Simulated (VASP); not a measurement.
Runs of VASP 6.6.1 on Mn. The structure is that of space group Fd-3m (No. 227), or close to it. The cells are those of the table. 

| cell | k mesh | gap on the mesh (eV) | pressure (GPa) |
| --- | --- | --- | --- |
| a = 3.551 Å, angles 60.0°, 2 atoms | 13 × 13 × 13 | none | (b) |
| a = 3.595 Å, angles 60.0°, 2 atoms | 13 × 13 × 13 | none | (a) |
| a = 3.415 Å, angles 60.0°, 2 atoms | 13 × 13 × 13 | none | 8.4 |
| a = 3.461 Å, angles 60.0°, 2 atoms | 13 × 13 × 13 | none | 0.9 |
| a = 3.461 Å, angles 60.0°, 2 atoms | 18 × 18 × 18 | none | 0.9 |
| a = 3.366 Å, angles 60.0°, 2 atoms | 13 × 13 × 13 | none | 17.7 |
| a = 3.461 Å, angles 60.0°, 2 atoms | 6 × 6 × 6 | none | 1.0 |
| a = 3.507 Å, angles 60.0°, 2 atoms | 13 × 13 × 13 | none | -5.0 |

Alike in all rows: task single point; level r2SCAN; potentials or basis VASP PAW PBE potentials, release 64 (Mn_pv); no spin polarisation; cutoff (eV) 520; smearing fermi-dirac 0.1 eV.

Fill in the values left out.

(a) -13.8; (b) -9.8.

Caveats: some runs use coarse meshes; the PAW data sets were made with another functional, which shifts forces and pressure a little; the run has no spin polarisation.

A gap of «none» marks levels without a gap at the run's occupations.

Timing: 8 timed runs behind this (r2SCAN single point; inputs of 2 atoms) took 38 s to 15 min of wall time each (median 6.4 min), on one MPI rank of AMD EPYC 7R13 or Intel Xeon 6975P-C. Launch command: `mpirun -np 1 vasp_std > vasp.out`. The hosts were shared with other jobs, which can slow a run.
